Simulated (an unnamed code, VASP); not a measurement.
**One calculation of Sn, two programs**

```xyz
2
Lattice="-2.9158 2.9158 1.6384 2.9158 -2.9158 1.6384 2.9158 2.9158 -1.6384" Properties=species:S:1:pos:R:3 pbc="T T T"
Sn    0.0000    0.0000    0.0000
Sn    0.0000    2.9158    0.8192
```

Change from the starting cell: zz strain of +3 %, crystal datasets.

Alike in both runs: task electric field gradients; functional PBE; k mesh 15 × 15 × 15; occupations fermi-dirac, width 0.05 eV; no spin polarisation.

```csv
,VASP,unnamed code
version,VASP 6.6.1,unnamed code
potentials or method,"VASP PAW PBE potentials, release 64 (Sn_d), cutoff 400 eV","all-electron PAW with datasets made for the crystal, scalar-relativistic"
```

|  | VASP | unnamed code | unnamed code less VASP |
| --- | --- | --- | --- |
| pressure (GPa) | 1.0 | 1.1 | +0.07 |
| traceless stress, the component that is largest in VASP (GPa) | -1.45 | -1.45 | +0.001 |
| size of Vzz on the site where it differs most (V/Å²) | 55.3 | 57.0 | +1.68 |

The unnamed code ran all-electron here, and VASP with PAW potentials.

Cost of the runs:

|  | VASP | unnamed code |
| --- | --- | --- |
| wall time | not given | 39 s |
| run on | 1 core | 1 thread |
| processor | virtual AMD Turin | Arm Neoverse V1 |
| launch command | `mpirun -np 1 vasp_std > vasp.out` | `dft run input.yaml --threads 1 --pin off --max-ram 3072MiB --backend cpu --events-out ev --progress --plain --runs-dir out` |

Each time is that of a single run on a host shared with other jobs, which can slow it. A run may also have computed things that aren't shown. The unnamed code was a development build. These times show the scale of the cost.
